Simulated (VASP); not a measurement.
# Al4Cu2H in VASP: a series of runs, part 2 of 2

VASP 6.6.1. The steps go on from the part before.

### 3 Single point, PBE

The input, INCAR:

```
SYSTEM = Al4Cu2H
PREC     = Accurate       ! precision mode
ENCUT    = 520            ! plane-wave cutoff, eV
EDIFF    = 1E-6           ! SCF threshold, eV
ISMEAR   = 0              ! smearing method
SIGMA    = 0.1            ! smearing width, eV
LREAL    = .False.        ! projectors in reciprocal space
LASPH    = .True.         ! aspherical terms in the spheres
NELM     = 60             ! most SCF steps
ALGO     = Normal         ! electronic algorithm
ISIF     = 2              ! what is computed and relaxed
LWAVE    = .False.        ! write WAVECAR
LCHARG   = .False.        ! write CHGCAR
LDIPOL   = .True.       
IDIPOL   = 3            
DIPOL    = 0.5 0.5 0.343
GGA      = PE             ! functional
NBANDS   = 26             ! bands
```

The input, KPOINTS:

```
Automatic mesh
0
Gamma
  9 9 1
  0 0 0
```

The input, POSCAR:

```
Al4Cu2H
1.0
    4.0889418899      0.0000000000      0.0000000000
    2.0442840433      3.5412354524      0.0000000000
    0.0000000000      0.0000000000     20.3610078836
Al Cu H
4 2 1
Direct
    0.6667174561      0.6667174561      0.1964539291
    0.3334044385      0.3334044385      0.2784404877
    0.0000542489      0.0000542489      0.3605162434
    0.6667259434      0.6667259434      0.4351949537
    0.0000609473      0.0000609473      0.2374472084
    0.3333908767      0.3333908767      0.4027831442
    1.0000592768      1.5556148323      0.4904764427
```

Potentials or basis: VASP PAW PBE potentials, release 64 (Al, Cu, H).

Command:

```bash
$ cat potpaw_PBE.64/Al/POTCAR potpaw_PBE.64/Cu/POTCAR potpaw_PBE.64/H/POTCAR > POTCAR
$ mpirun -np 1 vasp_std > vasp.out
```

OUTCAR:

```text
SYSTEM = Al4Cu2H
   PREC = Accurate
   ENCUT = 520
   EDIFF = 1E-6
   ISMEAR = 0
   LREAL = .False.
   LASPH = .True.
   NELM = 60
   ISIF = 2
   GGA = PE

 ion  position               nearest neighbor table
   1  0.667  0.667  0.196-   5 2.50   5 2.50   5 2.50   2 2.89   2 2.89   2 2.89
   2  0.333  0.333  0.278-   5 2.50   5 2.50   5 2.50   6 2.53   1 2.89   1 2.89   1 2.89   3 2.89
                             3 2.89   3 2.89
   3  0.000  0.000  0.361-   5 2.51   6 2.51   6 2.51   6 2.51   4 2.81   4 2.81   4 2.81   2 2.89
                             2 2.89   2 2.89
   4  0.667  0.667  0.435-   7 1.65   6 2.45   6 2.45   6 2.45   3 2.81   3 2.81   3 2.81
   5  0.000  0.000  0.237-   1 2.50   2 2.50   1 2.50   2 2.50   1 2.50   2 2.50   3 2.51
   6  0.333  0.333  0.403-   4 2.45   4 2.45   4 2.45   3 2.51   3 2.51   3 2.51   2 2.53
   7  0.000  0.556  0.490-   4 1.65

  LATTYP: Found a base centered orthorhombic cell.
 ALAT       =     4.0891287873
 B/A-ratio  =     1.7319452535
 C/A-ratio  =     4.9793021797

  Lattice vectors:

 A1 = (  -2.0442840433,  -3.5412354524,   0.0000000000)
 A2 = (   4.0889418899,   0.0000000000,   0.0000000000)
 A3 = (   0.0000000000,   0.0000000000,  20.3610078836)

Analysis of symmetry for initial positions (statically):
=====================================================================
 Subroutine PRICEL returns:
 Original cell was already a primitive cell.

 Routine SETGRP: Setting up the symmetry group for a
 base centered orthorhombic supercell.

 Subroutine GETGRP returns: Found  1 space group operations
 (whereof  1 operations were pure point group operations)
 out of a pool of  8 trial point group operations.

The static configuration has the point symmetry C_1 .

Analysis of symmetry for dynamics (positions and initial velocities):
=====================================================================
 Subroutine PRICEL returns:
 Original cell was already a primitive cell.

 Routine SETGRP: Setting up the symmetry group for a
 base centered orthorhombic supercell.

 Subroutine GETGRP returns: Found  1 space group operations
 (whereof  1 operations were pure point group operations)
 out of a pool of  8 trial point group operations.

The dynamic configuration has the point symmetry C_1 .

 Subroutine INISYM returns: Found  1 space group operations
 (whereof  1 operations are pure point group operations),
 and found     1 'primitive' translations

----------------------------------------------------------------------------------------

                                     Primitive cell

  volume of cell :     294.8255

  direct lattice vectors                    reciprocal lattice vectors
     4.088941890  0.000000000  0.000000000     0.244562047 -0.141180754  0.000000000
     2.044284043  3.541235452  0.000000000     0.000000000  0.282387323  0.000000000
     0.000000000  0.000000000 20.361007884     0.000000000  0.000000000  0.049113482

  length of vectors
     4.088941890  4.088941890 20.361007884     0.282387323  0.282387323  0.049113482

  position of ions in fractional coordinates (direct lattice)
     0.666717456  0.666717456  0.196453929
     0.333404438  0.333404438  0.278440488
[... 67 lines left out ...]
  0.222222  0.222222  0.000000      2.000000
 [... further k-points ...]
   k-points           NKPTS =     41   k-points in BZ     NKDIM =     41   number of bands    NBANDS=     26
   number of dos      NEDOS =    301   number of ions     NIONS =      7
   total plane-waves  NPLWV = 144000
   dimension x,y,z NGX =    30 NGY =   30 NGZ =  160
   dimension x,y,z NGXF=    60 NGYF=   60 NGZF=  320
   ions per type =               4   2   1
   NGX,Y,Z   is equivalent  to a cutoff of  12.20, 12.20, 13.06 a.u.
   NGXF,Y,Z  is equivalent  to a cutoff of  24.39, 24.39, 26.13 a.u.
 SYSTEM =  Al4Cu2H
   PREC   = accura    normal or accurate (medium, high low for compatibility)
   ISTART =      0    job   : 0-new  1-cont  2-samecut
   ICHARG =      2    charge: 1-file 2-atom 10-const
   ISPIN  =      1    spin polarized calculation?
   LNONCOLLINEAR =      F non collinear calculations
   LSORBIT =      F    spin-orbit coupling
   LASPH  =      T    aspherical Exc in radial PAW
   ENCUT  =  520.0 eV  38.22 Ry    6.18 a.u.   7.60  7.60 37.86*2*pi/ulx,y,z
   NELM   =     60;   NELMIN=  2; NELMDL= -5     # of ELM steps
   EDIFF  = 0.1E-05   stopping-criterion for ELM
   LREAL  =      F    real-space projection
   EDIFFG = 0.1E-04   stopping-criterion for IOM
   NSW    =      0    number of steps for IOM
   IBRION =     -1    ionic relax: 0-MD 1-quasi-New 2-CG
   NFREE  =      0    steps in history (QN), initial steepest desc. (CG)
   ISIF   =      2    stress and relaxation
   ISYM   =      2    0-nonsym 1-usesym 2-fastsym
   POTIM  = 0.5000    time-step for ionic-motion
   TEBEG  =    0.0;   TEEND  =   0.0 temperature during run
   PSTRESS=    0.0 pullay stress
   NELECT =      35.0000    total number of electrons
   NUPDOWN=      -1.0000    fix difference up-down
   EMIN   =  10.00;   EMAX   =-10.00  energy-range for DOS
   EFERMI =   0.00;   METHOD = LEGACY
   ISMEAR =     0;   SIGMA  =   0.10  broadening in eV -4-tet -1-fermi 0-gaus
   EFERMI_NEDOS =   21; number of points for ismear=-14 and -15
   IALGO  =     38    algorithm
   IMIX   =      4    mixing-type and parameters
     AMIX     =   0.40;   BMIX     =  1.00
     AMIX_MAG =   1.60;   BMIX_MAG =  1.00
  volume/ion in A,a.u.               =      42.12       284.23
  Fermi-wavevector in a.u.,A,eV,Ry     =   0.804592  1.520459  8.807986  0.647369
  Thomas-Fermi vector in A             =   1.912678
   LORBIT       =      0    0 simple, 1 ext, 2 COOP (PROOUT), +10 PAW based schemes
   GGA     = PE    functional components
   LHFCALC =     F    Hartree Fock is set to
   AEXX    =    0.0000 exact exchange contribution
   IVDW    =     0    specifies the selected vdW correction
   LEPSILON=     F    determine dielectric tensor
   LRPA    =     F    only Hartree local field effects (RPA)
 non-spin polarized calculation
 Gauss-broadening in eV      SIGMA  =   0.10
  energy-cutoff  :      520.00
  volume of cell :      294.83
 maximum number of plane-waves:      7989
   NGX = 15   NGY = 15   NGZ = 75

 number of electron      34.9999972 magnetization

 dipolmoment           0.000000      0.000000      0.047290 electrons x Angstroem

 Free energy of the ion-electron system (eV)
  ---------------------------------------------------
  ext. energy  EPLUGINS =         0.00000000
  ---------------------------------------------------
  free energy    TOTEN  =       -24.59872771 eV

  energy without entropy =      -24.58549505  energy(sigma->0) =      -24.59211138

 E-fermi :  -0.5542     XC(G=0):  -4.3671

 val. band max:       -0.5564828375   @ k =  -0.4444   0.2222   0.0000
 cond. band min:      -0.5503280984   @ k =   0.4444   0.1111   0.0000
 fundamental gap:      0.0061547391
 Fermi energy:        -0.5542461268

 k-point     1 :       0.0000    0.0000    0.0000
  band No.  band energies     occupation
      1     -10.1397      2.00000
      2      -8.6937      2.00000
      3      -6.0505      2.00000
      4      -5.0023      2.00000
      5      -4.8299      2.00000
      6      -4.7065      2.00000
[... 685 lines left out ...]
     25       4.1658      0.00000
     26       4.2991      0.00000

 [... further k-points ...]

------------------------ aborting loop because EDIFF is reached ----------------------------------------

 vacuum level on the upper side and lower side of the slab       (xc-potential included)         0.273        -0.301

  FORCE on cell =-STRESS in cart. coord.  units (eV):
  Direction    XX          YY          ZZ          XY          YZ          ZX
  --------------------------------------------------------------------------------------
  -------------------------------------------------------------------------------------
  Total        0.5496491      0.3665236     -1.3861544     -0.2222925     -0.8870017      0.7961062
  in kB        2.9869714      1.9918082     -7.5328128     -1.2080096     -4.8202553      4.3262994
  external PRESSURE =      -0.8513444 kB  Pullay stress =       0.0000000 kB

 VOLUME and BASIS-vectors are now :
 -----------------------------------------------------------------------------
  energy-cutoff  :      520.00
  volume of cell :      294.83
      direct lattice vectors                 reciprocal lattice vectors
     4.088941890  0.000000000  0.000000000     0.244562047 -0.141180754  0.000000000
     2.044284043  3.541235452  0.000000000     0.000000000  0.282387323  0.000000000
     0.000000000  0.000000000 20.361007884     0.000000000  0.000000000  0.049113482

 POSITION                                       TOTAL-FORCE (eV/Angst)
 -----------------------------------------------------------------------------------
      4.08913      2.36100      4.00000        -0.038417      0.006234      0.601079
      2.04484      1.18066      5.66933        -0.091950      0.042352     -0.196260
      0.00033      0.00019      7.34047        -0.010566      0.075301     -0.094114
      4.08918      2.36103      8.86101        -0.039927      0.028571     -0.306031
      0.00037      0.00022      4.83466        -0.013922      0.052253     -0.236603
      2.04476      1.18062      8.20107        -0.013977      0.093143      0.235456
      1.13608      1.96756      9.98659         0.208758     -0.297855     -0.003529
 -----------------------------------------------------------------------------------
    total drift:                               -0.000034      0.000223     -0.002212

  FREE ENERGIE OF THE ION-ELECTRON SYSTEM (eV)
  ---------------------------------------------------
  free  energy   TOTEN  =       -24.5987277127 eV

  energy  without entropy=      -24.5854950494  energy(sigma->0) =      -24.59211138

 vacuum level on the upper side and lower side of the slab         4.013         3.419
```

It took 11 min on 1 thread of Intel Xeon Platinum 8488C (Sapphire Rapids), shared host; peak memory 0.54 GiB.

Results:

```yaml
Free_energy: -24.5987 eV
Largest_force: 0.602 eV/Å
Band_gap_on_the_k_mesh: zero (an odd number of electrons rules out a gap without spin polarisation)
```

Forces in eV/Å, atoms in the order of the input:
```
Al  -0.038  0.006  0.601
Al  -0.092  0.042 -0.196
Al  -0.011  0.075 -0.094
Al  -0.040  0.029 -0.306
Cu  -0.014  0.052 -0.237
Cu  -0.014  0.093  0.235
H    0.209 -0.298 -0.004
```

Levels at points of the mesh, in eV from the Fermi level:
```tsv
k point	band 14	band 15	band 16	band 17	band 18	band 19	band 20	band 21	band 22	band 23
(0.00, 0.00, 0.00)	-2.18	0.52	1.29	1.35	2.15	2.40	3.12	3.44	3.49	3.56
```

The gap in the log of VASP goes by the Fermi energy; the results here count the filled bands.